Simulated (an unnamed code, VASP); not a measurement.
# Two plane-wave programs on BeGeSb2

INCAR

```
PREC = Accurate ; ENCUT = 600
EDIFF = 1E-6 ; ISMEAR = -1
SIGMA = 0.02 ; LREAL = F
LASPH = T ; NELM = 120
ALGO = Normal ; ISIF = 2
LWAVE = F ; LCHARG = F
GGA = CA ; NBANDS = 21
GGA_COMPAT = F
```

The input KPOINTS:

```
Automatic mesh
0
Gamma
  6 6 4
```

File POSCAR:

```
BeGeSb2
1.0
    4.1402637509      0.0000000000      0.0000000000
   -2.0701318755      3.5855735867      0.0000000000
    0.0000000000      0.0000000000      6.8599833423
Be Ge Sb
1 1 2
Direct
    0.3333333333      0.6666666667     -0.0224464889
    0.6666666667      0.3333333333      0.5215349370
    0.3333333333      0.6666666667      0.3465829828
    0.6666666667      0.3333333333      0.9043285691
```

Input for the unnamed code:

```yaml
crystal:
  lattice:
    - [4.1402637509, 0.0, 0.0]
    - [-2.0701318755, 3.5855735867, 0.0]
    - [0.0, 0.0, 6.8599833423]
  atoms:
    - { symbol: Be, position: [0.3333333333, 0.6666666667, -0.0224464889] }
    - { symbol: Ge, position: [0.6666666667, 0.3333333333, 0.521534937] }
    - { symbol: Sb, position: [0.3333333333, 0.6666666667, 0.3465829828] }
    - { symbol: Sb, position: [0.6666666667, 0.3333333333, 0.9043285691] }
kpoints:
  mp_grid: { grid: [6, 6, 4] }
hamiltonian:
  xc: lda
scf:
  occupations: { method: fermi_dirac, width: 0.02 }
  n_extra_bands: 5
output:
  forces: true
  stress: true
  eigenvalues: true
```

Alike in both runs: task single point; functional LDA; k mesh 6 × 6 × 4; occupations fermi-dirac, width 0.02 eV; no spin polarisation.

|  | VASP | unnamed code |
| --- | --- | --- |
| version | VASP 6.6.1 | unnamed code |
| potentials or method | VASP PAW LDA potentials, release 64 (Be, Ge_d, Sb) | plane waves |
| plane-wave cutoff (eV) | 600 | 420 |
| valence electrons in the cell | 26 | 46 |

```csv
,VASP,unnamed code,unnamed code less VASP
pressure (GPa),-2.2,-2.5,-0.27
"traceless stress, the component that is largest in VASP (GPa)",-0.05,-0.07,-0.021
rms of the force components (eV/Å),0.050,0.039,-0.0112
```

LDA's correlation is that of Perdew and Zunger in VASP and of Perdew and Wang (1992) in the unnamed code. Atom by atom the forces differ by 0.012 eV/Å (rms over components). VASP's potentials hold 26 valence electrons a cell and the unnamed code's 46, so a difference there can come from the potentials and not from the codes.

Neither program's run includes spin-orbit coupling.

Cost of the runs:

- unnamed code: 3.2 s of wall time on 4 threads of an Arm Neoverse N1, started by `dft run input.yaml --threads 4 --pin off --max-ram 3686MiB --backend cpu --events-out ev --progress --plain --runs-dir out`.

Each time is that of a single run on a shared host, so it is rough. A run may also have computed things that aren't shown. The unnamed code was a development build. These times show the scale of the cost.
